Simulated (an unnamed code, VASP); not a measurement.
## Co: VASP beside the unnamed code

Contents of INCAR:

```
SYSTEM = Co
  ALGO = Fast
  EDIFF = 1E-6
  ENCUT = 520
  GGA = PS
  ISIF = 2
  ISMEAR = 0
  ISPIN = 2
  LASPH = .True.
  LCHARG = .False.
  LMAXMIX = 4
  LORBIT = 11
  LREAL = .False.
  LWAVE = .False.
  MAGMOM = 1.94 1.94
  NBANDS = 20
  NELM = 150
  PREC = Accurate
  SIGMA = 0.15
```

Contents of KPOINTS:

```
k-points
0
Gamma
  24 24 12
  0 0 0
```

The input POSCAR:

```
Co
1.0
    2.7205209390      0.0000000000      0.0000000000
   -1.3602604695      2.3560402447      0.0000000000
    0.0000000000      0.0000000000      4.4182800000
Co
2
Direct
    0.3333333333      0.6666666667      0.2500000000
    0.6666666667      0.3333333333      0.7500000000
```

Input for the unnamed code:

```yaml
crystal:
  lattice:
    - [2.720520939, 0.0, 0.0]
    - [-1.3602604695, 2.3560402447, 0.0]
    - [0.0, 0.0, 4.41828]
  atoms:
    - { symbol: Co, position: [0.3333333333, 0.6666666667, 0.25], spin: 1.94 }
    - { symbol: Co, position: [0.6666666667, 0.3333333333, 0.75], spin: 1.94 }
basis:
  ecutwfc: 420
kpoints:
  mp_grid: { grid: [24, 24, 12] }
hamiltonian:
  xc: pbesol
scf:
  occupations: { method: gaussian, width: 0.15 }
output:
  forces: true
  stress: true
  eigenvalues: true
  populations: true
magnetization:
  spin_polarized: true
```

Change from the starting cell: strain +0.080 along x and y, +0.080 along z, atoms carried along.

Alike in both runs: task single point; functional PBEsol; k mesh 24 × 24 × 12; occupations gaussian, width 0.15 eV; collinear spin.

|  | VASP | unnamed code |
| --- | --- | --- |
| version | VASP 6.6.1 | unnamed code |
| potentials or method | VASP PAW PBE potentials, release 64 (Co) | scalar-relativistic, plane waves, PAW |
| plane-wave cutoff (eV) | 520 | 420 |
| valence electrons in the cell | 18 | 34 |

|  | VASP | unnamed code | unnamed code less VASP |
| --- | --- | --- | --- |
| gap on the k mesh at the Fermi level (eV) | none | none | - |
| pressure (GPa) | -35.6 | -36.1 | -0.42 |
| traceless stress, the component that is largest in VASP (GPa) | -0.14 | -0.05 | +0.087 |
| net moment per atom (μB) | 1.79 | 1.80 | +0.012 |
| size of the moment on the site where the two differ most (μB) | 1.85 | 1.89 | +0.043 |

VASP's potentials were made for PBE, not for PBEsol. Site moments also hang on the region over which each program counts them. A gap of «none» marks a metal or a gap that the smearing closes. Both programs put the cell under strong tension, so it lies far from rest at this level. VASP's potentials hold 18 valence electrons a cell and the unnamed code's 34, so a difference there can come from the potentials and not from the codes.

Noted on VASP's run: the cell as given lies far from equilibrium.

Run times:

|  | VASP | unnamed code |
| --- | --- | --- |
| wall time | not given | 52 s |
| run on | 1 core | 1 thread |
| processor | Intel Xeon 6975P-C (Granite Rapids) | Intel Xeon Platinum 8259CL (Skylake/Cascade Lake) |
| launch command | `mpirun -np 1 vasp_std > vasp.out` | `dft run input.yaml --threads 1 --pin off --max-ram 2560MiB --backend cpu --events-out ev --progress --plain --runs-dir out` |

Each time is that of a single run on a shared host, so it is rough. A time includes anything else that the run computed. The unnamed code was a development build.
